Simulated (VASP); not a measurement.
# TiMo17S35 (a cell with a defect) in VASP: single point with LDA

Aim: the single point of TiMo17S35 (a cell with a defect) with LDA.

Program: VASP 6.6.1. These are calculated values, not measurements. Logs are shortened: lines on timing, memory, paths and dates and some standing lists are left out, and cuts for length are marked.

### 1 The cell of the first run

The cell holds a defect, 53 atoms: a = 9.367 Å, b = 9.367 Å, c = 12.083 Å, α = 90.00°, β = 90.00°, γ = 120.00°.

### 2 Single point, LDA

File INCAR:

```
ALGO     = Normal         # electronic algorithm
EDIFF    = 1E-6           # SCF threshold, eV
ENCUT    = 400            # plane-wave cutoff, eV
GGA_COMPAT= F            
ISIF     = 2              # what is computed and relaxed
ISMEAR   = -1             # smearing method
LASPH    = T              # aspherical terms in the spheres
LCHARG   = T              # write CHGCAR
LELF     = T              # ELF
LREAL    = Auto         
LVHAR    = T            
LWAVE    = F              # write WAVECAR
NBANDS   = 262            # bands
NELECT   = 458.0        
NELM     = 120            # most SCF steps
PREC     = Accurate       # precision mode
SIGMA    = 0.01           # smearing width, eV
```

File KPOINTS:

```
Automatic mesh
0
Gamma
  1 1 1
  0.25 0.25 0.25
```

File POSCAR:

```
TiMo17S35
1.0
    9.3669868000      0.0000000800      0.0000000000
   -4.6834934700      8.1120484800      0.0000000000
    0.0000000000      0.0000000000     12.0827026900
Mo S Ti
17 35 1
Direct
    0.2192975000      0.1107798400      0.2499334300
    0.0987984900      0.1829110600      0.7492106600
    0.2194752100      0.4442667700      0.2499807600
    0.0961327100      0.5753028500      0.7506603900
    0.2192308000      0.7773625700      0.2497370500
    0.1170613800      0.8922448400      0.7503257300
    0.5525941700      0.1104661700      0.2497237600
    0.4415008700      0.2211847400      0.7498308300
    0.5524134100      0.4440288000      0.2499348200
    0.5525586400      0.7773983600      0.2498360900
    0.4411894600      0.8847876300      0.7497919200
    0.8860396000      0.1106631000      0.2499368200
    0.7919117400      0.2310712500      0.7500203500
    0.8857517300      0.4440283200      0.2499366200
    0.7786959100      0.5499041500      0.7501049300
    0.8860358100      0.7774093400      0.2498689400
    0.7738527100      0.9005509400      0.7497434500
    0.2265875200      0.1094717000      0.6123499900
    0.1091746500      0.2216257400      0.3804608200
    0.2266122500      0.1100829700      0.8870555400
    0.1091548200      0.2216025400      0.1193858900
    0.1089034900      0.5548799700      0.3806322500
    0.2354647600      0.4497435400      0.7496757000
    0.1086732800      0.5542849200      0.1192932200
    0.2217364300      0.7806777200      0.6144111300
    0.1084478400      0.8877244400      0.3802801800
    0.2221338200      0.7806726700      0.8863372700
    0.1082522200      0.8876417400      0.1192908200
    0.5605577500      0.1135602200      0.6239497300
    0.4421238300      0.2210562200      0.3802552400
    0.5601806500      0.1130853200      0.8756433600
    0.4419181300      0.2212040100      0.1195032300
    0.5592659800      0.4401918900      0.6121037600
    0.4419318500      0.5545072800      0.3805688200
    0.5581069300      0.4403602300      0.8872121500
    0.4417370800      0.5543915500      0.1191408700
    0.5569950200      0.7811379100      0.6161125300
    0.4419132300      0.8880013300      0.3804276500
    0.5564185200      0.7804042300      0.8829080500
    0.4420833600      0.8878608100      0.1193214200
    0.8940133100      0.1145710300      0.6140163000
    0.7749663200      0.2212051200      0.3802794400
    0.8946734800      0.1146794000      0.8855961900
    0.7753532400      0.2210949000      0.1192971300
    0.8928775900      0.4489753400      0.6136568600
    0.7754431500      0.5548636200      0.3804813800
    0.8920819900      0.4486675800      0.8866101100
    0.7753425700      0.5548687500      0.1195167800
    0.8875957700      0.7792754500      0.6244851300
    0.7753653900      0.8881046300      0.3803714700
    0.8875044700      0.7795027800      0.8757842500
    0.7752860700      0.8880348500      0.1193144800
    0.5031192100      0.5765572200      0.7493433700
```

Potentials or basis: VASP PAW LDA potentials, release 64 (Mo_sv, S, Ti_sv).

On the command line:

```console
> cat potpaw_LDA.64/Mo_sv/POTCAR potpaw_LDA.64/S/POTCAR potpaw_LDA.64/Ti_sv/POTCAR > POTCAR
> mpirun -np 1 vasp_std > vasp.out
```

OUTCAR:

```text
EDIFF = 1E-6
   ENCUT = 400
   ISIF = 2
   ISMEAR = -1
   LASPH = T
   LREAL = Auto
   NELECT = 458.0
   NELM = 120
   PREC = Accurate

 ion  position               nearest neighbor table
   1  0.219  0.111  0.250-  19 2.39  21 2.39  32 2.40  30 2.40  26 2.40  28 2.40   9 3.12  12 3.12
                            16 3.12   5 3.12   3 3.12   7 3.12
   2  0.099  0.183  0.749-  23 2.16  18 2.34  20 2.34  41 2.35  43 2.36   6 2.81  17 2.87   8 3.05
                            13 3.12
   3  0.219  0.444  0.250-  24 2.39  22 2.39  34 2.40  19 2.40  36 2.40  21 2.40   9 3.12  10 3.12
                             5 3.12   1 3.12  12 3.12  14 3.12
   4  0.096  0.575  0.751-  23 2.15  47 2.34  27 2.35  45 2.35  25 2.35  15 2.86   6 2.88  13 3.05
                            11 3.08
   5  0.219  0.777  0.250-  28 2.39  26 2.39  40 2.40  38 2.40  22 2.40  24 2.40   3 3.12  16 3.12
                             7 3.12  10 3.12   1 3.12  14 3.12
   6  0.117  0.892  0.750-  51 2.40  25 2.40  49 2.40  27 2.41  20 2.42  18 2.43   2 2.81   4 2.88
                             8 3.06  11 3.07  15 3.19  17 3.25
   7  0.553  0.110  0.250-  32 2.39  30 2.39  42 2.40  40 2.40  44 2.40  38 2.40  10 3.12   5 3.12
                            12 3.12  14 3.12   1 3.12   9 3.13
   8  0.442  0.221  0.750-  31 2.39  29 2.39  20 2.41  18 2.41  35 2.43  33 2.44   2 3.05   6 3.06
                            53 3.08  15 3.12  11 3.15  13 3.24
   9  0.552  0.444  0.250-  34 2.39  36 2.39  32 2.40  30 2.40  48 2.40  46 2.40   3 3.12   1 3.12
[... 50 lines left out ...]
  51  0.888  0.780  0.876-   6 2.40  15 2.40  17 2.44
  52  0.775  0.888  0.119-  16 2.39  10 2.40  12 2.40
  53  0.503  0.577  0.749-  23 2.17  35 2.31  33 2.31  39 2.36  37 2.36  15 2.71  17 2.82   8 3.08

  LATTYP: Found a hexagonal cell.
 ALAT       =     9.3669868000
 C/A-ratio  =     1.2899241718

  Lattice vectors:

 A1 = (   9.3669868000,   0.0000000800,   0.0000000000)
 A2 = (  -4.6834934700,   8.1120484800,   0.0000000000)
 A3 = (   0.0000000000,   0.0000000000,  12.0827026900)

Analysis of symmetry for initial positions (statically):
=====================================================================
 Subroutine PRICEL returns:
 Original cell was already a primitive cell.

 Routine SETGRP: Setting up the symmetry group for a
 hexagonal supercell.

 Subroutine GETGRP returns: Found  1 space group operations
 (whereof  1 operations were pure point group operations)
 out of a pool of 24 trial point group operations.

The static configuration has the point symmetry C_1 .

Analysis of symmetry for dynamics (positions and initial velocities):
=====================================================================
 Subroutine PRICEL returns:
 Original cell was already a primitive cell.

 Routine SETGRP: Setting up the symmetry group for a
 hexagonal supercell.

 Subroutine GETGRP returns: Found  1 space group operations
 (whereof  1 operations were pure point group operations)
 out of a pool of 24 trial point group operations.

The dynamic configuration has the point symmetry C_1 .

 Subroutine INISYM returns: Found  1 space group operations
 (whereof  1 operations are pure point group operations),
 and found     1 'primitive' translations

----------------------------------------------------------------------------------------

                                     Primitive cell

  volume of cell :     918.1096

  direct lattice vectors                    reciprocal lattice vectors
     9.366986800  0.000000080  0.000000000     0.106757917  0.061636713  0.000000000
    -4.683493470  8.112048480  0.000000000    -0.000000001  0.123273424  0.000000000
     0.000000000  0.000000000 12.082702690     0.000000000  0.000000000  0.082762940

  length of vectors
     9.366986800  9.366986795 12.082702690     0.123273424  0.123273424  0.082762940

  position of ions in fractional coordinates (direct lattice)
     0.219297500  0.110779840  0.249933430
     0.098798490  0.182911060  0.749210660
     0.219475210  0.444266770  0.249980760
     0.096132710  0.575302850  0.750660390
     0.219230800  0.777362570  0.249737050
     0.117061380  0.892244840  0.750325730
[... 45 lines left out ...]
     0.775286070  0.888034850  0.119314480
[... 70 lines left out ...]
    -0.000000001  0.123273424  0.000000000     0.000000000  1.000000000  0.000000000
     0.000000000  0.000000000  0.082762940     0.000000000  0.000000000  1.000000000

  Length of vectors
     0.123273424  0.123273424  0.082762940

  Shift w.r.t. Gamma in fractional coordinates (k-lattice)
     0.250000000  0.250000000  0.250000000

 Subroutine IBZKPT returns following result:
 ===========================================

 Found      6 irreducible k-points:

 Following reciprocal coordinates:
            Coordinates               Weight
  0.250000  0.250000  0.250000      2.000000
 -0.250000  0.500000  0.250000      2.000000
  0.500000  0.250000  0.250000      2.000000
 -0.250000 -0.250000  0.250000      2.000000
  0.250000  0.500000  0.250000      2.000000
  0.500000 -0.250000  0.250000      2.000000
   k-points           NKPTS =      6   k-points in BZ     NKDIM =      6   number of bands    NBANDS=    262
   number of dos      NEDOS =    301   number of ions     NIONS =     53
   total plane-waves  NPLWV = 327680
   dimension x,y,z NGX =    64 NGY =   64 NGZ =   80
   dimension x,y,z NGXF=   128 NGYF=  128 NGZF=  160
   ions per type =              17  35   1
   NGX,Y,Z   is equivalent  to a cutoff of  11.36, 11.36, 11.01 a.u.
   NGXF,Y,Z  is equivalent  to a cutoff of  22.72, 22.72, 22.01 a.u.
 SYSTEM =  unknown system
   PREC   = accura    normal or accurate (medium, high low for compatibility)
   ISTART =      0    job   : 0-new  1-cont  2-samecut
   ICHARG =      2    charge: 1-file 2-atom 10-const
   ISPIN  =      1    spin polarized calculation?
   LNONCOLLINEAR =      F non collinear calculations
   LSORBIT =      F    spin-orbit coupling
   LASPH  =      T    aspherical Exc in radial PAW
   ENCUT  =  400.0 eV  29.40 Ry    5.42 a.u.  15.28 15.28 19.70*2*pi/ulx,y,z
   NELM   =    120;   NELMIN=  2; NELMDL= -5     # of ELM steps
   EDIFF  = 0.1E-05   stopping-criterion for ELM
   LREAL  =      T    real-space projection
   EDIFFG = 0.1E-04   stopping-criterion for IOM
   NSW    =      0    number of steps for IOM
   IBRION =     -1    ionic relax: 0-MD 1-quasi-New 2-CG
   NFREE  =      0    steps in history (QN), initial steepest desc. (CG)
   ISIF   =      2    stress and relaxation
   ISYM   =      2    0-nonsym 1-usesym 2-fastsym
   POTIM  = 0.5000    time-step for ionic-motion
   TEBEG  =    0.0;   TEEND  =   0.0 temperature during run
   PSTRESS=    0.0 pullay stress
   NELECT =     458.0000    total number of electrons
   NUPDOWN=      -1.0000    fix difference up-down
   EMIN   =  10.00;   EMAX   =-10.00  energy-range for DOS
   EFERMI =   0.00;   METHOD = LEGACY
   ISMEAR =    -1;   SIGMA  =   0.01  broadening in eV -4-tet -1-fermi 0-gaus
   EFERMI_NEDOS =   21; number of points for ismear=-14 and -15
   IALGO  =     38    algorithm
   IMIX   =      4    mixing-type and parameters
     AMIX     =   0.40;   BMIX     =  1.00
     AMIX_MAG =   1.60;   BMIX_MAG =  1.00
  volume/ion in A,a.u.               =      17.32       116.90
  Fermi-wavevector in a.u.,A,eV,Ry     =   1.298370  2.453564 22.936221  1.685765
  Thomas-Fermi vector in A             =   2.429703
   LORBIT       =      0    0 simple, 1 ext, 2 COOP (PROOUT), +10 PAW based schemes
   GGA     = CA    functional components
   LHFCALC =     F    Hartree Fock is set to
   AEXX    =    0.0000 exact exchange contribution
   IVDW    =     0    specifies the selected vdW correction
   LEPSILON=     F    determine dielectric tensor
   LRPA    =     F    only Hartree local field effects (RPA)
 non-spin polarized calculation
  energy-cutoff  :      400.00
  volume of cell :      918.11
 maximum number of plane-waves:     16670
 NGX is ok and might be reduce to    64
   NGX = 31   NGY = 31   NGZ = 39

 number of electron     458.0000081 magnetization

 Free energy of the ion-electron system (eV)
  ---------------------------------------------------
  ext. energy  EPLUGINS =         0.00000000
  ---------------------------------------------------
  free energy    TOTEN  =      -442.00416024 eV

  energy without entropy =     -442.00215920  energy(sigma->0) =     -442.00315972

 E-fermi :   7.2025     XC(G=0): -11.2227

 val. band max:        7.1678010855   @ k =  -0.2500   0.5000   0.2500
 cond. band min:       7.2388762345   @ k =   0.5000  -0.2500   0.2500
 fundamental gap:      0.0710751490
 Fermi energy:         7.2025118846

 k-point     1 :       0.2500    0.2500    0.2500
  band No.  band energies     occupation
      1     -53.7823      2.00000
      2     -53.7256      2.00000
      3     -53.7180      2.00000
      4     -53.6784      2.00000
      5     -53.6608      2.00000
      6     -53.6344      2.00000
[... 1453 lines left out ...]
    240       9.1546      0.00000
    241       9.2074      0.00000
 [bands above 241 left out]

------------------------ aborting loop because EDIFF is reached ----------------------------------------

  FORCE on cell =-STRESS in cart. coord.  units (eV):
  Direction    XX          YY          ZZ          XY          YZ          ZX
  --------------------------------------------------------------------------------------
  -------------------------------------------------------------------------------------
  Total      -18.9115499    -18.6678867    -51.3315543     -3.8287146      0.0653560      0.0012266
  in kB      -33.0022211    -32.5770085    -89.5778140     -6.6814241      0.1140516      0.0021405
  external PRESSURE =     -51.7190145 kB  Pullay stress =       0.0000000 kB

 VOLUME and BASIS-vectors are now :
 -----------------------------------------------------------------------------
  energy-cutoff  :      400.00
  volume of cell :      918.11
      direct lattice vectors                 reciprocal lattice vectors
     9.366986800  0.000000080  0.000000000     0.106757917  0.061636713  0.000000000
    -4.683493470  8.112048480  0.000000000    -0.000000001  0.123273424  0.000000000
     0.000000000  0.000000000 12.082702690     0.000000000  0.000000000  0.082762940

 POSITION                                       TOTAL-FORCE (eV/Angst)
 -----------------------------------------------------------------------------------
      1.53532      0.89865      3.01987         0.172827     -0.109397     -0.020982
      0.06878      1.48378      9.05249        -0.127524      0.087752      0.080027
     -0.02490      3.60391      3.02044         0.160742     -0.112589     -0.007110
     -1.79395      4.66688      9.07001        -0.430442      0.286891     -0.023166
     -1.58724      6.30600      3.01750         0.138066     -0.092129      0.018079
     -3.08231      7.23793      9.06596         0.265077     -0.073953     -0.045062
[... 45 lines left out ...]
      3.10299      7.20378      1.44164        -0.078939      0.049843      0.369797
      2.01241      4.67706      9.05409        -0.078851      0.091857     -0.019636
 -----------------------------------------------------------------------------------
    total drift:                                0.001778     -0.001023      0.005018

  FREE ENERGIE OF THE ION-ELECTRON SYSTEM (eV)
  ---------------------------------------------------
  free  energy   TOTEN  =      -442.0041602352 eV

  energy  without entropy=     -442.0021591991  energy(sigma->0) =     -442.00315972
```

It took 40 min on 1 thread of Intel Xeon Platinum 8375C at 2.90GHz (Ice Lake), shared host; peak memory 0.89 GiB.

Results:

```yaml
Free_energy: -442.0042 eV
Largest_force: 0.518 eV/Å
```

Forces in eV/Å, atoms in the order of the input:
```
Mo   0.173 -0.109 -0.021
Mo  -0.128  0.088  0.080
Mo   0.161 -0.113 -0.007
Mo  -0.430  0.287 -0.023
Mo   0.138 -0.092  0.018
Mo   0.265 -0.074 -0.045
Mo   0.117 -0.072  0.016
Mo  -0.006 -0.016 -0.026
Mo   0.165 -0.082 -0.006
Mo   0.143 -0.082  0.015
Mo  -0.137  0.234  0.006
Mo   0.142 -0.072 -0.016
Mo  -0.118 -0.055 -0.012
Mo   0.174 -0.071 -0.005
Mo   0.225 -0.284 -0.015
Mo   0.133 -0.083  0.004
Mo   0.268 -0.166  0.042
S    0.003 -0.145  0.380
S   -0.090  0.012 -0.388
S   -0.023 -0.115 -0.375
S   -0.089  0.016  0.403
S   -0.099  0.039 -0.437
S   -0.150 -0.044 -0.023
S   -0.105  0.072  0.415
S    0.088 -0.028  0.349
S   -0.072  0.039 -0.353
S    0.078  0.019 -0.375
S   -0.066  0.055  0.369
S    0.035 -0.055  0.345
S   -0.097  0.038 -0.382
S    0.039 -0.020 -0.317
S   -0.080  0.034  0.376
S    0.087  0.056  0.415
S   -0.059  0.069 -0.399
S    0.123  0.055 -0.391
S   -0.049  0.067  0.420
S   -0.004  0.072  0.312
S   -0.056  0.025 -0.388
S    0.026  0.102 -0.285
S   -0.076  0.031  0.353
S   -0.038 -0.037  0.269
S   -0.034  0.037 -0.354
S   -0.044 -0.039 -0.322
S   -0.067  0.054  0.376
S    0.013 -0.022  0.425
S   -0.073  0.053 -0.375
S    0.011 -0.033 -0.379
S   -0.064  0.042  0.349
S   -0.044  0.075  0.361
S   -0.087  0.040 -0.356
S   -0.062  0.058 -0.375
S   -0.079  0.050  0.370
Ti  -0.079  0.092 -0.020
```

Levels at points of the mesh, in eV from the Fermi level:
```
           k point  band 225  band 226  band 227  band 228  band 229  band 230  band 231  band 232  band 233  band 234
(0.25, 0.25, 0.25)     -0.45     -0.44     -0.32     -0.22     -0.16      0.06      0.12      0.75      0.95      1.11
```

Caveat: the cell carries a net charge on a neutralising background, which shifts energy and pressure; the cell is charged against a uniform background, so pressure and absolute levels hang on convention.
